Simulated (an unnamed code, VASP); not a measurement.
# Two plane-wave programs on WS2

Contents of INCAR:

```
ALGO = Normal
EDIFF = 1E-7
EDIFFG = -0.01
ENCUT = 600
GGA = PE
IBRION = 2
ISIF = 3
ISMEAR = -1
IVDW = 13
LASPH = True
LCHARG = False
LREAL = False
LWAVE = False
NELM = 60
NSW = 60
PREC = Accurate
SIGMA = 0.05
```

The input KPOINTS:

```
k-points
0
Gamma
  10 10 3
```

The input POSCAR:

```
WS2
1.0
    3.1800000000      0.0000000000      0.0000000000
   -1.5900000000      2.7539607840      0.0000000000
    0.0000000000      0.0000000000     12.5000000000
W S
2 4
Direct
    0.6666666667      0.3333333333      0.7500000000
    0.3333333333      0.6666666667      0.2500000000
    0.6666666667      0.3333333333      0.3750000000
    0.3333333333      0.6666666667      0.8750000000
    0.6666666667      0.3333333333      0.1250000000
    0.3333333333      0.6666666667      0.6250000000
```

Contents of input.yaml:

```yaml
crystal:
  lattice:
    - [3.18, 0.0, 0.0]
    - [-1.59, 2.753960784, 0.0]
    - [0.0, 0.0, 12.5]
  atoms:
    - { symbol: W, position: [0.6666666667, 0.3333333333, 0.75] }
    - { symbol: W, position: [0.3333333333, 0.6666666667, 0.25] }
    - { symbol: S, position: [0.6666666667, 0.3333333333, 0.375] }
    - { symbol: S, position: [0.3333333333, 0.6666666667, 0.875] }
    - { symbol: S, position: [0.6666666667, 0.3333333333, 0.125] }
    - { symbol: S, position: [0.3333333333, 0.6666666667, 0.625] }
hamiltonian:
  xc: pbe
  pseudopotentials: { kind: paw }
  dispersion: d4
kpoints:
  mp_grid: { grid: [10, 10, 3] }
scf:
  occupations: { method: fermi_dirac, width: 0.05 }
output:
  forces: true
  stress: true
  eigenvalues: true
relax:
  f_tol: 0.01
  max_steps: 40
  cell: { stress_tol: 0.05 }
```

Alike in both runs: task relaxation of cell and atoms; functional PBE; dispersion D4; k mesh 10 × 10 × 3; occupations fermi-dirac, width 0.05 eV; no spin polarisation.

|  | VASP | unnamed code |
| --- | --- | --- |
| version | VASP 6.6.1 | unnamed code |
| potentials or method | VASP PAW PBE potentials, release 64 (W_sv, S) | unnamed-code PAW |
| plane-wave cutoff (eV) | 600 | 420 |
| valence electrons in the cell | 52 | 52 |

|  | VASP | unnamed code | unnamed code less VASP |
| --- | --- | --- | --- |
| gap on the k mesh at the Fermi level, each at its own relaxed structure (eV) | 1.01 | 0.99 | -0.024 |
| relaxed volume (Å³/atom) | 17.54 | 17.53 | -0.011 |
| relaxed length of the cell vector where the two differ most in proportion (Å) | 12.212 | 12.198 | -0.0133 |

Neither program's run includes spin-orbit coupling. Noted on the unnamed code's run: odd divisions of the mesh miss points on the zone boundary, where band edges often lie, so the gap on the mesh can be too wide; the plane-wave basis is chosen anew once the cell has moved, so the energies of steps on either side of that aren't comparable.

How long it took:

- unnamed code: 32 s of wall time on 2 threads of an Arm Neoverse N1, started by `dft run input.yaml --threads 2 --pin off --max-ram 5632MiB --backend cpu --events-out ev --progress --plain --runs-dir out`.

Each run was timed once on a host shared with other jobs, which can slow it. The unnamed code's time covers its whole relaxation, of 6 steps. The unnamed code was a development build. These times show the scale of the cost.
